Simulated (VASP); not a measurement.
Here is a VASP 6.6.1 calculation.

The input INCAR:

```
PREC = Accurate ; ENCUT = 600
EDIFF = 1E-6 ; ISMEAR = 0
SIGMA = 0.02 ; LREAL = False
LASPH = True ; NELM = 100
ALGO = Normal ; ISIF = 4
LWAVE = False ; LCHARG = False
GGA = PE ; IBRION = 2
NSW = 50 ; EDIFFG = -0.01
KPAR = 4
```

KPOINTS

```
Automatic mesh
0
Gamma
  10 10 6
```

File POSCAR:

```
Ga2O3
1.0
    6.1645229266     -1.5261821605      0.0113757359
    6.1645229266      1.5261821605      0.0113757359
   -1.3885530239      0.0000000000      5.6500369136
Ga O
4 6
Direct
    0.0899134344      0.0899134344      0.7947233193
    0.9100865656      0.9100865656      0.2052766807
    0.6585007292      0.6585007292      0.3141978911
    0.3414992708      0.3414992708      0.6858021089
    0.1634883773      0.1634883773      0.1092060612
    0.8365116227      0.8365116227      0.8907939388
    0.1737013132      0.1737013132      0.5643594338
    0.8262986868      0.8262986868      0.4356405662
    0.4960195692      0.4960195692      0.2566813635
    0.5039804308      0.5039804308      0.7433186365
```

Potentials or basis: VASP PAW PBE potentials, release 64 (Ga_d, O).

Launch:

```sh
$ cat potpaw_PBE.64/Ga_d/POTCAR potpaw_PBE.64/O/POTCAR > POTCAR
$ mpirun -np 4 vasp_std > vasp.out
```

Q: Estimate the band gap on the k mesh.

A: 2.22 eV (least direct gap 2.25 eV).

The path:
```csv
step,energy change (eV),largest force (eV/Å),pressure (GPa),volume (Å³)
1,0.0000,0.1730,6.29,106.36
2,-0.0039,0.1389,5.95,106.36
3,-0.0039,0.1365,5.93,106.36
4,-0.0067,0.0770,5.73,106.36
5,-0.0071,0.0968,5.65,106.36
6,-0.0090,0.0657,5.51,106.36
7,-0.0091,0.0725,5.47,106.36
8,-0.0098,0.0599,5.42,106.36
9,-0.0099,0.0702,5.37,106.36
10,-0.0103,0.0454,5.34,106.36
11,-0.0105,0.0283,5.30,106.36
12,-0.0106,0.0092,5.29,106.36
```

A k mesh can miss the band edges.

Run time: the PBE cell relaxation behind this (10 atoms in its input) needed 28 min on 4 MPI ranks of AMD EPYC 9R45 (Zen 5). The host was shared, so the time is rough.
